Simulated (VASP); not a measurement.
# BaTiO3 (Amm2) in VASP: vibrations by perturbation theory with PBEsol

Aim: the vibrations by perturbation theory of BaTiO3 with PBEsol.

Program: VASP 6.6.1. These are calculated values, not measurements. Logs are shortened: lines on timing, memory, paths and dates and some standing lists are left out, and cuts for length are marked.

## 1. The cell of the first run

The structure is orthorhombic, space group Amm2 (No. 38). Conventional cell: a = 3.950 Å, b = 5.657 Å, c = 5.677 Å, α = 90.00°, β = 90.00°, γ = 90.00°. Ba (site symmetry mm2) has 12 O at 2.75 to 2.93 Å and 8 Ti at 3.40 to 3.52 Å within 3.6 Å. Ti (site symmetry mm2) has 6 O at 1.87 to 2.15 Å within 2.5 Å. O (site symmetry m) has 2 Ti at 1.87 to 2.15 Å within 2.5 Å. Within 2.6 Å of O (site symmetry mm2) lie 2 Ti at 1.98 Å.

## 2. Vibrations by perturbation theory, PBEsol

Contents of INCAR:

```
ALGO = Normal
EDIFF = 1E-8
ENCUT = 600
GGA = PS
GGA_COMPAT = False
IBRION = 8
ISIF = 2
ISMEAR = 0
LASPH = True
LCHARG = False
LEPSILON = True
LREAL = False
LWAVE = False
NBANDS = 28
NELM = 120
NSW = 1
PREC = Accurate
SIGMA = 0.01
```

Contents of KPOINTS:

```
k-points
0
Gamma
  4 4 4
```

Contents of POSCAR:

```
BaTiO3
1.0
    3.9499158404      0.0000000000      0.0000000000
    0.0000000000      2.8284512550      2.8386567297
    0.0000000000     -2.8284512550      2.8386567297
Ba Ti O
1 1 3
Direct
    0.0000000000      0.0036319263      0.0036319263
    0.5000000000      0.5164790852      0.5164790852
    0.5000000000      0.9814796900      0.4903218796
    0.5000000000      0.4903218796      0.9814796900
    0.0000000000      0.4879874189      0.4879874189
```

Potentials or basis: VASP PAW PBE potentials, release 64 (Ba_sv, Ti_sv, O).

Run with:

```bash
cat potpaw_PBE.64/Ba_sv/POTCAR potpaw_PBE.64/Ti_sv/POTCAR potpaw_PBE.64/O/POTCAR > POTCAR
mpirun -np 1 vasp_std > vasp.out
```

OUTCAR:

```text
EDIFF = 1E-8
   ENCUT = 600
   GGA = PS
   IBRION = 8
   ISIF = 2
   ISMEAR = 0
   LASPH = True
   LEPSILON = True
   LREAL = False
   NELM = 120
   NSW = 1
   PREC = Accurate

 ion  position               nearest neighbor table
   1  0.000  0.004  0.004-   5 2.75   4 2.78   3 2.78   3 2.78   4 2.78   5 2.83   5 2.83   4 2.85
                             3 2.85   3 2.85   4 2.85   5 2.93   2 3.40   2 3.40   2 3.45   2 3.45
   2  0.500  0.516  0.516-   3 1.87   4 1.87   5 1.98   5 1.98   3 2.15   4 2.15   1 3.40   1 3.40
                             1 3.45   1 3.45   1 3.45   1 3.45   1 3.52   1 3.52
   3  0.500  0.981  0.490-   2 1.87   2 2.15   1 2.78   1 2.78   1 2.85   1 2.85
   4  0.500  0.490  0.981-   2 1.87   2 2.15   1 2.78   1 2.78   1 2.85   1 2.85
   5  0.000  0.488  0.488-   2 1.98   2 1.98   1 2.75   1 2.83   1 2.83   1 2.93

  LATTYP: Found a base centered orthorhombic cell.
 ALAT       =     5.6569025100
 B/A-ratio  =     1.0036081494
 C/A-ratio  =     0.6982471120

  Lattice vectors:

 A1 = (   0.0000000000,   2.8284512550,  -2.8386567297)
 A2 = (   0.0000000000,   2.8284512550,   2.8386567297)
 A3 = (   3.9499158404,   0.0000000000,   0.0000000000)

Analysis of symmetry for initial positions (statically):
=====================================================================
 Subroutine PRICEL returns:
 Original cell was already a primitive cell.

 Routine SETGRP: Setting up the symmetry group for a
 base centered orthorhombic supercell.

 Subroutine GETGRP returns: Found  4 space group operations
 (whereof  4 operations were pure point group operations)
 out of a pool of  8 trial point group operations.

The static configuration has the point symmetry C_2v.

Analysis of symmetry for dynamics (positions and initial velocities):
=====================================================================
 Subroutine PRICEL returns:
 Original cell was already a primitive cell.

 Routine SETGRP: Setting up the symmetry group for a
 base centered orthorhombic supercell.

 Subroutine GETGRP returns: Found  4 space group operations
 (whereof  4 operations were pure point group operations)
 out of a pool of  8 trial point group operations.

The dynamic configuration has the point symmetry C_2v.

 Subroutine INISYM returns: Found  4 space group operations
 (whereof  4 operations are pure point group operations),
 and found     1 'primitive' translations

----------------------------------------------------------------------------------------

                                     Primitive cell

  volume of cell :      63.4278

  direct lattice vectors                    reciprocal lattice vectors
     3.949915840  0.000000000  0.000000000     0.253169951  0.000000000  0.000000000
     0.000000000  2.828451255  2.838656730     0.000000000  0.176775187  0.176139649
     0.000000000 -2.828451255  2.838656730     0.000000000 -0.176775187  0.176139649

  length of vectors
     3.949915840  4.007256983  4.007256983     0.253169951  0.249548878  0.249548878

  position of ions in fractional coordinates (direct lattice)
     0.000000000  0.003631926  0.003631926
     0.500000000  0.516479085  0.516479085
     0.500000000  0.981479690  0.490321880
     0.500000000  0.490321880  0.981479690
     0.000000000  0.487987419  0.487987419

  ion indices of the primitive-cell ions
   primitive index   ion index
                 1           1
                 2           2
                 3           3
                 4           4
                 5           5

----------------------------------------------------------------------------------------

 KPOINTS: k-points

Automatic generation of k-mesh.
 Grid dimensions read from file:
 generate k-points for:    4    4    4

[... 825 lines left out ...]
     0.20336  0.00000  0.00000
     0.00000  0.05485  0.00000
     0.00000  0.00000  0.25856

[... ionic steps 4 to 15 ...]

--------------------------------------- Ionic step       16  -------------------------------------------

------------------------ aborting loop because EDIFF is reached ----------------------------------------

--------------------------------------- Ionic step       17  -------------------------------------------

------------------------ aborting loop because EDIFF is reached ----------------------------------------

--------------------------------------- Ionic step       18  -------------------------------------------

 Free energy of the ion-electron system (eV)
  ---------------------------------------------------
  ---------------------------------------------------
  free energy    TOTEN  =        -0.36867404 eV

  energy without entropy =       -0.36867404

------------------------ aborting loop because EDIFF is reached ----------------------------------------

 INTERNAL STRAIN TENSOR  FOR ION    5  DIRECTION 3   (eV/Angst):
 -----------------------------------------------------------------------------
     3.85131  0.00000  0.00000
     0.00000  0.62082  0.00000
     0.00000  0.00000 -2.06671

 MACROSCOPIC STATIC DIELECTRIC TENSOR (including local field effects in DFT)
 ------------------------------------------------------
           6.309878     0.000000     0.000000
           0.000000     6.205166     0.000000
           0.000000     0.000000     5.812635
 ------------------------------------------------------

 PIEZOELECTRIC TENSOR (including local field effects)  for field in x, y, z        (e  Angst)
          XX          YY          ZZ          XY          YZ          ZX
  --------------------------------------------------------------------------------
  x     0.00000     0.00000     0.00000     0.00000     0.00000     0.38994
  y     0.00000     0.00000     0.00000     0.00000    -0.17753     0.00000
  z     0.80509     0.21715     1.02359     0.00000     0.00000     0.00000

 PIEZOELECTRIC TENSOR (including local field effects)  for field in x, y, z        (C/m^2)
          XX          YY          ZZ          XY          YZ          ZX
  --------------------------------------------------------------------------------
  x     0.00000     0.00000     0.00000     0.00000     0.00000     0.09850
  y     0.00000     0.00000     0.00000     0.00000    -0.04485     0.00000
  z     0.20336     0.05485     0.25856     0.00000     0.00000     0.00000

 BORN EFFECTIVE CHARGES (including local field effects) (in |e|, cummulative output)
 ---------------------------------------------------------------------------------
 ion    1
    1     2.73532     0.00000     0.00000
    2     0.00000     2.83402     0.00000
    3     0.00000     0.00000     2.78304
 ion    2
    1     6.98337     0.00000     0.00000
    2     0.00000     6.55065     0.00000
    3     0.00000     0.00000     5.71894
 ion    3
    1    -2.07037     0.00000     0.00000
    2     0.00000    -3.69402    -1.61793
    3     0.00000    -1.45570    -3.25379
 ion    4
    1    -2.07037     0.00000     0.00000
    2     0.00000    -3.69402     1.61793
    3     0.00000     1.45570    -3.25379
 ion    5
    1    -5.57794     0.00000     0.00000
    2     0.00000    -1.99663     0.00000
    3     0.00000     0.00000    -1.99441

 INTERNAL STRAIN TENSOR FOR ION    5 for displacements in x,y,z  (eV/Angst):
          X           Y           Z          XY          YZ          ZX
  --------------------------------------------------------------------------------
  x     0.00000     0.00000     0.00000     0.00000     0.00000     0.65604
  y     0.00000     0.00000     0.00000     0.00000     0.79350     0.00000
  z     3.85131     0.62082    -2.06671     0.00000     0.00000     0.00000

 SECOND DERIVATIVES (NOT SYMMETRIZED)
 ------------------------------------
               1X          1Y          1Z          2X          2Y          2Z          3X          3Y          3Z          4X          4Y          4Z          5X          5Y          5Z
  1X    -6.726690    0.000000    0.000000    3.419390    0.000000    0.000000    1.038559    0.000000    0.000000    1.038559    0.000000    0.000000    1.230183    0.000000    0.000000
  1Y     0.000000   -6.523558    0.000000    0.000000    3.800781    0.000000    0.000000    1.019913    0.035428    0.000000    1.019913   -0.035428    0.000000    0.682951    0.000000
  1Z     0.000000    0.000000   -6.617263    0.000000    0.000000    3.646665    0.000000    0.031507    1.028703    0.000000   -0.031507    1.028703    0.000000    0.000000    0.913192
  2X     3.418053    0.000000    0.000000   -1.536439    0.000000    0.000000    0.483821    0.000000    0.000000    0.483821    0.000000    0.000000   -2.849256    0.000000    0.000000
  2Y     0.000000    3.788695    0.000000    0.000000   -7.598070    0.000000    0.000000    1.279414   -0.014029    0.000000    1.279414    0.014029    0.000000    1.250546    0.000000
  2Z     0.000000    0.000000    3.637350    0.000000    0.000000  -10.102363    0.000000    0.909972    2.449696    0.000000   -0.909972    2.449696    0.000000    0.000000    1.565622
  3X     1.031180    0.000000    0.000000    0.482485    0.000000    0.000000   -5.491504    0.000000    0.000000   -0.467514    0.000000    0.000000    4.445353    0.000000    0.000000
  3Y     0.000000    1.020487    0.032142    0.000000    1.257956    0.922106    0.000000   -8.731331   -2.812098    0.000000    4.713568   -0.461400    0.000000    1.739320    2.319250
  3Z     0.000000    0.034732    1.034188    0.000000   -0.021162    2.462181    0.000000   -2.806234   -8.218562    0.000000    0.461390    2.947716    0.000000    2.331275    1.774478
  4X     1.031180    0.000000    0.000000    0.482485    0.000000    0.000000   -0.467514    0.000000    0.000000   -5.491504    0.000000    0.000000    4.445353    0.000000    0.000000
  4Y     0.000000    1.020487   -0.032142    0.000000    1.257956   -0.922106    0.000000    4.713568    0.461400    0.000000   -8.731331    2.812098    0.000000    1.739320   -2.319250
  4Z     0.000000   -0.034732    1.034188    0.000000    0.021162    2.462181    0.000000   -0.461390    2.947716    0.000000    2.806234   -8.218562    0.000000   -2.331275    1.774478
  5X     1.228957    0.000000    0.000000   -2.825453    0.000000    0.000000    4.446508    0.000000    0.000000    4.446508    0.000000    0.000000   -7.296521    0.000000    0.000000
  5Y     0.000000    0.687724    0.000000    0.000000    1.254181    0.000000    0.000000    1.740900    2.327975    0.000000    1.740900   -2.327975    0.000000   -5.423706    0.000000
  5Z     0.000000    0.000000    0.915035    0.000000    0.000000    1.560630    0.000000    2.324768    1.778399    0.000000   -2.324768    1.778399    0.000000    0.000000   -6.032462

 Eigenvectors and eigenvalues of the dynamical matrix
 ----------------------------------------------------

   1 f  =   15.741767 THz    98.908440 2PiTHz  525.088833 cm-1    65.102689 meV
             X         Y         Z           dx          dy          dz
      0.000000  0.000000  0.020620    -0.000000    0.000000    0.001306
      1.974958  0.000000  2.932214     0.000000    0.000000    0.080245
      1.974958  1.389216  4.177939    -0.000000   -0.608556   -0.250147
      1.974958 -1.389216  4.177939    -0.000000    0.608556   -0.250147
      0.000000  0.000000  2.770458     0.000000   -0.000000    0.357395
[... 105 lines left out ...]
  15 f/i=    2.697164 THz    16.946782 2PiTHz   89.967710 cm-1    11.154569 meV
             X         Y         Z           dx          dy          dz
      0.000000  0.000000  0.020620     0.006388   -0.000000    0.000000
      1.974958  0.000000  2.932214     0.697792   -0.000000    0.000000
      1.974958  1.389216  4.177939    -0.337948   -0.000000    0.000000
      1.974958 -1.389216  4.177939    -0.337948   -0.000000    0.000000
      0.000000  0.000000  2.770458    -0.533506   -0.000000    0.000000

--------------------------------------------------------------------------------------------------------

 MACROSCOPIC STATIC DIELECTRIC TENSOR IONIC CONTRIBUTION
 ------------------------------------------------------
           0.391222    -0.000000    -0.000000
          -0.000000    40.494387     0.000000
          -0.000000     0.000000    21.989335
 ------------------------------------------------------

 ELASTIC MODULI CONTR FROM IONIC RELAXATION (kBar)
 Direction    XX          YY          ZZ          XY          YZ          ZX
 --------------------------------------------------------------------------------
 XX         -90.0912    -72.5018    -68.8830      0.0000     -0.0000      0.0000
 YY         -72.5018   -708.8855   -717.6515     -0.0000     -0.0000      0.0000
 ZZ         -68.8830   -717.6515   -817.5032     -0.0000     -0.0000      0.0000
 XY           0.0000     -0.0000     -0.0000     -0.3228      0.0000     -0.0000
 YZ          -0.0000     -0.0000     -0.0000      0.0000   -689.4758     -0.0000
 ZX           0.0000      0.0000      0.0000     -0.0000     -0.0000     -9.9745
 --------------------------------------------------------------------------------

 PIEZOELECTRIC TENSOR IONIC CONTR  for field in x, y, z        (C/m^2)
          XX          YY          ZZ          XY          YZ          ZX
  --------------------------------------------------------------------------------
  x     0.00000    -0.00000    -0.00000     0.00000    -0.00000    -0.02614
  y     0.00000     0.00000     0.00000    -0.00000     4.64604     0.00000
  z     0.28649     2.89109     3.71069     0.00000     0.00000    -0.00000
```

It took 57 min on 1 thread of Oxide Virtual Turin-like, shared host; peak memory 0.4 GiB.

Results:

- Electronic dielectric tensor (diagonal): 6.31, 6.21, 5.81
- Born charges (mean of the diagonal): Ba +2.78; Ti +6.42; O -3.01, -3.19 (each value once) e
- Highest phonon frequency at Γ, LO-TO splitting left out: 525 cm⁻¹
- Most unstable mode: 90i cm⁻¹

Phonon frequencies in cm⁻¹ (negative: imaginary):
```csv
q point,frequencies
"(0.000, 0.000, 0.000)",-90 0 0 0 175 178 180 249 284 292 300 306 472 483 525
```

Electronic dielectric tensor:
```
6.31 0.00 0.00
0.00 6.21 0.00
0.00 0.00 5.81
```

Born effective charge tensors (e):
atom 1, Ba
```
2.74 0.00 0.00
0.00 2.83 0.00
0.00 0.00 2.78
```
atom 2, Ti
```
6.98 0.00 0.00
0.00 6.55 0.00
0.00 0.00 5.72
```
atom 3, O
```
-2.07  0.00  0.00
 0.00 -3.69 -1.62
 0.00 -1.46 -3.25
```
atom 4, O
```
-2.07  0.00  0.00
 0.00 -3.69  1.62
 0.00  1.46 -3.25
```
atom 5, O
```
-5.58  0.00  0.00
 0.00 -2.00  0.00
 0.00  0.00 -1.99
```

Caveat: the k points lie up to 0.40 Å⁻¹ apart; the cell stands under pressure or tension, which shifts response properties; some modes are imaginary; spin-orbit coupling is left out, which moves the levels of the heavy elements.
